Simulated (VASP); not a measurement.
Al: single point with PBE+D4

The system is Al.

```
CELL_PARAMETERS angstrom
0.00000 1.99263 1.99263
1.99263 0.00000 1.99263
1.99263 1.99263 0.00000
ATOMIC_POSITIONS crystal
Al 0.00000 0.00000 0.00000
```

| Property | Result |
| --- | --- |
| Program | VASP 6.6.1 |
| Task | single point |
| Functional | PBE |
| Dispersion | D4 |
| Potentials or basis | VASP PAW PBE potentials, release 64 (Al) |
| Cutoff | 500 eV |
| k mesh | 18 × 18 × 18 |
| Occupations | gaussian, width 0.1 eV |
| Spin | no spin polarisation |

- Pressure: 0.0 GPa
- Band gap on the k mesh: zero (an odd number of electrons rules out a gap without spin polarisation)
- Dispersion energy per atom: -0.358 eV

Levels at points of the mesh, in eV from the Fermi level:
| k point | band 1 | band 2 | band 3 | band 4 |
| --- | --- | --- | --- | --- |
| (0.00, 0.00, 0.00) | -11.42 | 12.86 | 12.86 | 12.86 |
| (0.50, 0.00, 0.00) | -4.76 | -4.43 | 11.66 | 11.66 |
| (0.50, 0.50, 0.00) | -3.02 | -1.61 | 5.27 | 5.80 |

Run time: 8.9 s on 1 thread of Intel Xeon 8481C, with other jobs on the host, peak memory 0.14 GiB.
